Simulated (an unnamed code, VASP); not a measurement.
# Two plane-wave programs on Mg3Zn2O5

```
Mg Zn O
1.0
    -1.51784    2.14094    7.56935
     1.51784   -2.14094    7.56935
     1.51784    2.14094   -7.56935
Mg Zn O
3 2 5
Direct
  0.40042 0.40042 0.00000
  0.59958 0.59958 0.00000
  0.00000 0.00000 0.00000
  0.80039 0.80039 0.00000
  0.19961 0.19961 0.00000
  0.09747 0.59747 0.50000
  0.30241 0.80241 0.50000
  0.50000 0.00000 0.50000
  0.69759 0.19759 0.50000
  0.90253 0.40253 0.50000
```

Alike in both runs: functional PBE; k mesh 10 × 10 × 10; occupations gaussian, width 0.02 eV; no spin polarisation.

The unnamed code relaxed the structure, and its values are those at the end. VASP's run is a single point on that final structure, the one shown.

|  | VASP | unnamed code |
| --- | --- | --- |
| version | VASP 6.6.1 | unnamed code |
| potentials or method | VASP PAW PBE potentials, release 64 (Mg, Zn, O) | scalar-relativistic, plane waves, PAW |
| plane-wave cutoff (eV) | 520 | 420 |
| valence electrons in the cell | 60 | 84 |

VASP gave:

| Item | Value |
| --- | --- |
| gap on the k mesh at the Fermi level (eV) | 2.49 |
| least direct gap on the mesh (eV) | 2.77 |
| pressure (GPa) | -0.1 |
| rms of the force components (eV/Å) | 0.021 |

Problem. Estimate the unnamed code's values.

Solution. gap on the k mesh at the Fermi level (eV): 2.51; least direct gap on the mesh (eV): 2.80; pressure (GPa): 0.0; rms of the force components (eV/Å): 0.001.

VASP's potentials hold 60 valence electrons a cell and the unnamed code's 84, so a difference there can come from the potentials and not from the codes.

Cost of the runs:

- unnamed code: 58 s of wall time on 4 threads of an Intel Xeon Platinum 8259CL (Skylake/Cascade Lake), started by `dft run input.yaml --threads 4 --pin off --max-ram 8192MiB --backend cpu --events-out ev --progress --plain --runs-dir out`.

Each time is that of a single run on a host shared with other jobs, which can slow it. The unnamed code's time covers its whole relaxation, of 4 steps. The unnamed code was a development build. These times show the scale of the cost.
